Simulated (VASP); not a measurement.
# Si4Hg (P4/mmm) in VASP: single point with PBE

Aim: the single point of Si4Hg with PBE.

Everything below comes from runs of VASP 6.6.1. Logs are shortened: lines on timing, memory, paths and dates and some standing lists are left out, and cuts for length are marked.

## 1. The cell of the first run

Symmetry: P4/mmm, No. 123, tetragonal system. The conventional cell has a = 3.534 Å, b = 3.534 Å, c = 7.689 Å, α = 90.00°, β = 90.00°, γ = 90.00°. Within 3.3 Å of Si (site symmetry 2mm) lie 5 Si at 2.50 to 2.51 Å and 2 Hg at 3.13 Å. Hg (site symmetry 4/mmm) has 8 Si at 3.13 Å and 4 Hg at 3.53 Å within 4.1 Å.

## 2. Single point, PBE

File INCAR:

```
SYSTEM = Si4Hg
  ALGO = Normal
  EDIFF = 1E-6
  ENCUT = 500
  GGA = PE
  GGA_COMPAT = .FALSE.
  ISIF = 2
  ISMEAR = 0
  LASPH = .TRUE.
  LCHARG = .FALSE.
  LREAL = .FALSE.
  LWAVE = .FALSE.
  NBANDS = 22
  NELM = 120
  PREC = Accurate
  SIGMA = 0.1
```

File KPOINTS:

```
k-points
0
G
  10 10 6
  0 0 0
```

File POSCAR:

```
Si4Hg
1.0
    2.4989573044     -2.4990228206      0.0000000000
    2.4989573044      2.4990228206      0.0000000000
    0.0000000000      0.0000000000      7.6890814133
Si Hg
4 1
Direct
    0.0000000000      0.5000000000      0.8366443118
    0.5000000000      0.0000000000      0.1633556882
    0.0000000000      0.5000000000      0.1633556882
    0.5000000000      0.0000000000      0.8366443118
    0.5000000000      0.5000000000      0.5000000000
```

Potentials or basis: VASP PAW PBE potentials, release 64 (Si, Hg).

Command:

```bash
> cat potpaw_PBE.64/Si/POTCAR potpaw_PBE.64/Hg/POTCAR > POTCAR
> mpirun -np 1 vasp_std > vasp.out
```

OUTCAR:

```text
SYSTEM = Si4Hg
   EDIFF = 1E-6
   ENCUT = 500
   GGA = PE
   ISIF = 2
   ISMEAR = 0
   LASPH = .TRUE.
   LREAL = .FALSE.
   NELM = 120
   PREC = Accurate

 ion  position               nearest neighbor table
   1  0.000  0.500  0.837-   4 2.50   4 2.50   4 2.50   4 2.50   3 2.51   5 3.13   5 3.13
   2  0.500  0.000  0.163-   3 2.50   3 2.50   3 2.50   3 2.50   4 2.51   5 3.13   5 3.13
   3  0.000  0.500  0.163-   2 2.50   2 2.50   2 2.50   2 2.50   1 2.51   5 3.13   5 3.13
   4  0.500  0.000  0.837-   1 2.50   1 2.50   1 2.50   1 2.50   2 2.51   5 3.13   5 3.13
   5  0.500  0.500  0.500-   1 3.13   2 3.13   3 3.13   4 3.13   2 3.13   4 3.13   1 3.13   3 3.13

  LATTYP: Found a base centered orthorhombic cell.
 ALAT       =     4.9979146088
 B/A-ratio  =     1.0000262174
 C/A-ratio  =     1.5384579400

  Lattice vectors:

 A1 = (   2.4989573044,  -2.4990228206,   0.0000000000)
 A2 = (   2.4989573044,   2.4990228206,   0.0000000000)
 A3 = (   0.0000000000,   0.0000000000,   7.6890814133)

Analysis of symmetry for initial positions (statically):
=====================================================================
 Subroutine PRICEL returns:
 Original cell was already a primitive cell.

 Routine SETGRP: Setting up the symmetry group for a
 base centered orthorhombic supercell.

 Subroutine GETGRP returns: Found  8 space group operations
 (whereof  8 operations were pure point group operations)
 out of a pool of  8 trial point group operations.

The static configuration has the point symmetry D_2h.

Analysis of symmetry for dynamics (positions and initial velocities):
=====================================================================
 Subroutine PRICEL returns:
 Original cell was already a primitive cell.

 Routine SETGRP: Setting up the symmetry group for a
 base centered orthorhombic supercell.

 Subroutine GETGRP returns: Found  8 space group operations
 (whereof  8 operations were pure point group operations)
 out of a pool of  8 trial point group operations.

The dynamic configuration has the point symmetry D_2h.

 Subroutine INISYM returns: Found  8 space group operations
 (whereof  8 operations are pure point group operations),
 and found     1 'primitive' translations

----------------------------------------------------------------------------------------

                                     Primitive cell

  volume of cell :      96.0359

  direct lattice vectors                    reciprocal lattice vectors
     2.498957304 -2.499022821  0.000000000     0.200083450 -0.200078205  0.000000000
[... 97 lines left out ...]
   NFREE  =      0    steps in history (QN), initial steepest desc. (CG)
   ISIF   =      2    stress and relaxation
   ISYM   =      2    0-nonsym 1-usesym 2-fastsym
   POTIM  = 0.5000    time-step for ionic-motion
   TEBEG  =    0.0;   TEEND  =   0.0 temperature during run
   PSTRESS=    0.0 pullay stress
   NELECT =      28.0000    total number of electrons
   NUPDOWN=      -1.0000    fix difference up-down
   EMIN   =  10.00;   EMAX   =-10.00  energy-range for DOS
   EFERMI =   0.00;   METHOD = LEGACY
   ISMEAR =     0;   SIGMA  =   0.10  broadening in eV -4-tet -1-fermi 0-gaus
   EFERMI_NEDOS =   21; number of points for ismear=-14 and -15
   IALGO  =     38    algorithm
   IMIX   =      4    mixing-type and parameters
     AMIX     =   0.40;   BMIX     =  1.00
     AMIX_MAG =   1.60;   BMIX_MAG =  1.00
  volume/ion in A,a.u.               =      19.21       129.62
  Fermi-wavevector in a.u.,A,eV,Ry     =   1.085550  2.051391 16.033349  1.178418
  Thomas-Fermi vector in A             =   2.221666
   LORBIT       =      0    0 simple, 1 ext, 2 COOP (PROOUT), +10 PAW based schemes
   GGA     = PE    functional components
   LHFCALC =     F    Hartree Fock is set to
   AEXX    =    0.0000 exact exchange contribution
   IVDW    =     0    specifies the selected vdW correction
   LEPSILON=     F    determine dielectric tensor
   LRPA    =     F    only Hartree local field effects (RPA)
 non-spin polarized calculation
 Gauss-broadening in eV      SIGMA  =   0.10
  energy-cutoff  :      500.00
  volume of cell :       96.04
 maximum number of plane-waves:      2500
 NGX is ok and might be reduce to    28

 number of electron      28.0000004 magnetization

 Free energy of the ion-electron system (eV)
  ---------------------------------------------------
  ext. energy  EPLUGINS =         0.00000000
  ---------------------------------------------------
  free energy    TOTEN  =       -19.85491760 eV

  energy without entropy =      -19.84398671  energy(sigma->0) =      -19.84945215

 E-fermi :   5.8572     XC(G=0): -10.2184

 val. band max:        5.8521637547   @ k =   0.5000   0.0000   0.1667
 cond. band min:       5.8672742738   @ k =   0.1000   0.1000   0.5000
 fundamental gap:      0.0151105191
 Fermi energy:         5.8572167389

 k-point     1 :       0.0000    0.0000    0.0000
  band No.  band energies     occupation
      1      -6.8049      2.00000
      2      -4.5253      2.00000
      3      -1.0591      2.00000
      4      -1.0522      2.00000
      5      -0.8554      2.00000
      6      -0.5317      2.00000
[... 589 lines left out ...]
     21      10.8785      0.00000
     22      13.0995      0.00000

 [... further k-points ...]

------------------------ aborting loop because EDIFF is reached ----------------------------------------

  FORCE on cell =-STRESS in cart. coord.  units (eV):
  Direction    XX          YY          ZZ          XY          YZ          ZX
  --------------------------------------------------------------------------------------
  -------------------------------------------------------------------------------------
  Total       -0.0098472     -0.0129984      0.0680878     -0.0000000      0.0000000      0.0000000
  in kB       -0.1642813     -0.2168534      1.1359161     -0.0000000      0.0000000      0.0000000
  external PRESSURE =       0.2515938 kB  Pullay stress =       0.0000000 kB

 VOLUME and BASIS-vectors are now :
 -----------------------------------------------------------------------------
  energy-cutoff  :      500.00
  volume of cell :       96.04
      direct lattice vectors                 reciprocal lattice vectors
     2.498957304 -2.499022821  0.000000000     0.200083450 -0.200078205  0.000000000
     2.498957304  2.499022821  0.000000000     0.200083450  0.200078205  0.000000000
     0.000000000  0.000000000  7.689081413     0.000000000  0.000000000  0.130054547

 POSITION                                       TOTAL-FORCE (eV/Angst)
 -----------------------------------------------------------------------------------
      1.24948      1.24951      6.43303         0.000000      0.000000      0.009715
      1.24948     -1.24951      1.25606        -0.000000      0.000000     -0.009715
      1.24948      1.24951      1.25606         0.000000     -0.000000     -0.009715
      1.24948     -1.24951      6.43303        -0.000000     -0.000000      0.009715
      2.49896      0.00000      3.84454        -0.000000     -0.000000      0.000000
 -----------------------------------------------------------------------------------
    total drift:                                0.000000      0.000000      0.000000

  FREE ENERGIE OF THE ION-ELECTRON SYSTEM (eV)
  ---------------------------------------------------
  free  energy   TOTEN  =       -19.8549175979 eV

  energy  without entropy=      -19.8439867055  energy(sigma->0) =      -19.84945215
```

OSZICAR:

```text
N       E                     dE             d eps       ncg     rms          rms(c)
DAV:   1     0.110908358233E+03    0.11091E+03   -0.11701E+04  5456   0.108E+03
DAV:   2    -0.153922360749E+02   -0.12630E+03   -0.11823E+03  6300   0.218E+02
DAV:   3    -0.209378509118E+02   -0.55456E+01   -0.54635E+01  6904   0.426E+01
DAV:   4    -0.209963743208E+02   -0.58523E-01   -0.58455E-01  6364   0.469E+00
DAV:   5    -0.209972911228E+02   -0.91680E-03   -0.91673E-03  7008   0.592E-01    0.653E+00
DAV:   6    -0.198660009431E+02    0.11313E+01   -0.33946E+00  6260   0.179E+01    0.517E+00
DAV:   7    -0.198661501238E+02   -0.14918E-03   -0.33420E-01  6226   0.332E+00    0.274E+00
DAV:   8    -0.198556989816E+02    0.10451E-01   -0.43520E-02  6598   0.173E+00    0.394E-01
DAV:   9    -0.198548090437E+02    0.88994E-03   -0.79620E-03  6558   0.939E-01    0.141E-01
DAV:  10    -0.198548660687E+02   -0.57025E-04   -0.72456E-04  6302   0.152E-01    0.883E-02
DAV:  11    -0.198549087211E+02   -0.42652E-04   -0.96577E-05  6438   0.556E-02    0.330E-02
DAV:  12    -0.198549169482E+02   -0.82271E-05   -0.13425E-05  6290   0.226E-02    0.795E-03
DAV:  13    -0.198549175979E+02   -0.64973E-06   -0.39364E-06  6356   0.144E-02
   1 F= -.19854918E+02 E0= -.19849452E+02  d E =-.109309E-01
```

Wall time 4.4 min (1 thread of Intel Xeon 8481C, shared host); peak memory 0.35 GiB.

Results:

| Quantity | Value |
| --- | --- |
| Free energy | -19.8549 eV |
| Pressure | 0.0 GPa |
| Largest force | 0.010 eV/Å |
| Band gap on the k mesh | zero (bands 14 and 15 overlap by 3.17 eV) |

Forces on the atoms (eV/Å):
```
Si   0.000  0.000  0.010
Si   0.000  0.000 -0.010
Si   0.000  0.000 -0.010
Si   0.000  0.000  0.010
Hg   0.000  0.000  0.000
```

Caveat: spin-orbit coupling is left out, which moves the levels of the heavy elements.
